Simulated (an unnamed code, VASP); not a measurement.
One calculation of RbCl, two programs

```
Rb Cl
1.0
     0.00000    3.30581    3.30581
     3.30581    0.00000    3.30581
     3.30581    3.30581    0.00000
Rb Cl
1 1
Cartesian
  0.0000 0.0000 0.0000
  3.3058 3.3058 3.3058
```

Alike in both runs: task single point; functional HSE06; k mesh 4 × 4 × 4; no spin polarisation.

|  | VASP | unnamed code |
| --- | --- | --- |
| version | VASP 6.6.1 | unnamed code |
| potentials or method | VASP PAW PBE potentials, release 64 (Rb_sv, Cl) | plane waves, PAW |
| plane-wave cutoff (eV) | 400 | 420 |
| occupations | gaussian, width 0.01 eV | fixed |
| valence electrons in the cell | 16 | 16 |

|  | VASP | unnamed code | unnamed code less VASP |
| --- | --- | --- | --- |
| gap on the k mesh at the Fermi level (eV) | 6.25 | 6.25 | +0.002 |
| pressure (GPa) | 0.3 | 0.3 | 0.00 |

The unnamed code's warnings: stress exchange threshold loose, stress scf threshold loose.

Cost of the runs:

- unnamed code: 14 s of wall time on 2 threads (processor not recorded), started by `dft run input.yaml --threads 2 --pin off --max-ram 2211MiB --backend cpu --events-out ev --progress --plain --runs-dir out`.

Each run was timed once on a shared host, so it is rough. A time includes anything else that the run computed. The unnamed code was a development build. These times show the scale of the cost.
